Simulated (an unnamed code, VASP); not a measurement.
## Two plane-wave programs on CO2

INCAR

```
PREC = Accurate ; ENCUT = 1000
EDIFF = 1E-8 ; ISMEAR = -1
SIGMA = 0.02 ; LREAL = F
LASPH = T ; NELM = 120
ALGO = Normal ; ISIF = 2
LWAVE = F ; LCHARG = F
GGA = PE ; LEFG = T
NBANDS = 44 ; GGA_COMPAT = F
```

Contents of KPOINTS:

```
Automatic mesh
0
Gamma
  5 5 5
```

File POSCAR:

```
CO2
1.0
    5.4942000000      0.0000000000      0.0000000000
    0.0000000000      5.4942000000      0.0000000000
    0.0000000000      0.0000000000      5.4942000000
C O
4 8
Direct
    0.0000000000      0.0000000000      0.0000000000
    0.5000000000      0.0000000000      0.5000000000
    0.5000000000      0.5000000000      0.0000000000
    0.0000000000      0.5000000000      0.5000000000
    0.1227033770      0.1227033770      0.1227033770
    0.3772966230      0.8772966230      0.6227033770
    0.6227033770      0.3772966230      0.8772966230
    0.8772966230      0.6227033770      0.3772966230
    0.8772966230      0.8772966230      0.8772966230
    0.6227033770      0.1227033770      0.3772966230
    0.3772966230      0.6227033770      0.1227033770
    0.1227033770      0.3772966230      0.6227033770
```

Input for the unnamed code:

```yaml
crystal:
  lattice:
    - [5.4942, 0.0, 0.0]
    - [0.0, 5.4942, 0.0]
    - [0.0, 0.0, 5.4942]
  atoms:
    - { symbol: C, position: [0.0, 0.0, 0.0] }
    - { symbol: C, position: [0.5, 0.0, 0.5] }
    - { symbol: C, position: [0.5, 0.5, 0.0] }
    - { symbol: C, position: [0.0, 0.5, 0.5] }
    - { symbol: O, position: [0.122703377, 0.122703377, 0.122703377] }
    - { symbol: O, position: [0.377296623, 0.877296623, 0.622703377] }
    - { symbol: O, position: [0.622703377, 0.377296623, 0.877296623] }
    - { symbol: O, position: [0.877296623, 0.622703377, 0.377296623] }
    - { symbol: O, position: [0.877296623, 0.877296623, 0.877296623] }
    - { symbol: O, position: [0.622703377, 0.122703377, 0.377296623] }
    - { symbol: O, position: [0.377296623, 0.622703377, 0.122703377] }
    - { symbol: O, position: [0.122703377, 0.377296623, 0.622703377] }
kpoints:
  mp_grid: { grid: [5, 5, 5] }
scf:
  occupations: { method: fermi_dirac, width: 0.02 }
hamiltonian:
  xc: pbe
  pseudopotentials: { kind: paw, frozen_core: stored }
output:
  forces: true
  stress: true
  populations: true
  efg: { quadrupole_moments_barn: { O: -0.02558 }, contact_densities: true }
  write_density: true
  write_potential: true
  elf: true
  volumetric_format: npy
```

Alike in both runs: task electric field gradients; functional PBE; k mesh 5 × 5 × 5; occupations fermi-dirac, width 0.02 eV; no spin polarisation.

|  | VASP | unnamed code |
| --- | --- | --- |
| version | VASP 6.6.1 | unnamed code |
| potentials or method | VASP PAW PBE potentials, release 64 (C_h, O_h) | plane-wave PAW, scalar-relativistic |
| plane-wave cutoff (eV) | 1000 | 420 |
| valence electrons in the cell | 64 | 64 |

```csv
,VASP,unnamed code,unnamed code less VASP
gap on the k mesh at the Fermi level (eV),6.87,6.86,-0.002
rms of the force components (eV/Å),0.010,0.004,-0.0060
size of Vzz on the site where it differs most (V/Å²),51.2,26.4,-24.78
```

Atom by atom the forces differ by 0.006 eV/Å (rms over components). With one functional, cell and mesh, what is left measures potentials, basis and numerics.

Time and hardware:

- unnamed code: 8.4 s of wall time on 1 thread (processor not recorded), started by `dft run input.yaml --threads 1 --pin off --max-ram 2560MiB --backend cpu --events-out ev --progress --plain --runs-dir out`.

Each run was timed once on a shared host, so it is rough. A run may also have computed things that aren't shown. The unnamed code was a development build. These times show the scale of the cost.
